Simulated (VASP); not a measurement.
In2Te2O:

```
In Te O
1.0
     4.81200    0.00000    0.00000
     0.00000    4.81200    0.00000
     0.00000    0.00000    5.53025
In Te O
2 2 1
Direct
  0.50000 0.00000 0.50000
  0.00000 0.50000 0.50000
  0.50000 0.00000 0.00000
  0.00000 0.50000 0.00000
  0.00000 0.00000 0.00000
```

The cell was generated, and may not be a known phase.

- Program: VASP 6.6.1
- Task: relaxation of cell and atoms
- Functional: PBE
- Potentials or basis: VASP PAW PBE potentials, release 64 (In_d, Te, O)
- Cutoff: 600 eV
- k mesh: 3 × 3 × 2
- Occupations: gaussian, width 0.15 eV
- Spin: no spin polarisation

At the start: pressure 2.1 GPa; volume 25.61 Å³/atom.

Q: Where does the relaxation end?

A: Over 9 steps the energy falls by 178.1 meV/atom and the volume is 27.76 Å³/atom (+8.4 %); space group P4/mmm (No. 123, to 0.1 Å) before and after.

Step by step:
| step | energy change (eV) | largest force (eV/Å) | pressure (GPa) | volume (Å³) |
| --- | --- | --- | --- | --- |
| 1 | 0.0000 | 0.0000 | 2.14 | 128.05 |
| 2 | -0.5676 | 0.0000 | -1.13 | 134.13 |
| 3 | -0.7322 | 0.0000 | -1.97 | 137.89 |
| 4 | -0.8553 | 0.0000 | -1.78 | 144.70 |
| 5 | -0.8479 | 0.0000 | -1.75 | 142.93 |
| 6 | -0.8563 | 0.0000 | -1.77 | 143.89 |
| 7 | -0.8499 | 0.0000 | 1.58 | 136.03 |
| 8 | -0.8864 | 0.0000 | -0.32 | 140.02 |
| 9 | -0.8904 | 0.0000 | -0.10 | 138.79 |

Final structure:
```
CELL_PARAMETERS angstrom
4.54331 0.00000 0.00000
0.00000 4.54331 0.00000
0.00000 0.00000 6.72359
ATOMIC_POSITIONS crystal
In 0.50000 0.00000 0.50000
In 0.00000 0.50000 0.50000
Te 0.50000 0.00000 0.00000
Te 0.00000 0.50000 0.00000
O 0.00000 0.00000 0.00000
```

Caveat: the k points lie up to 0.47 Å⁻¹ apart in the final cell; a cell axis changed by over 15 % at a fixed basis, so the end point is rough.

The PBE cell relaxation behind this (5 atoms in its input) took 6.1 min of wall time on one MPI rank of Intel Xeon (Emerald Rapids). Command: `mpirun -np 1 vasp_std > vasp.out`. The host was shared with other jobs.
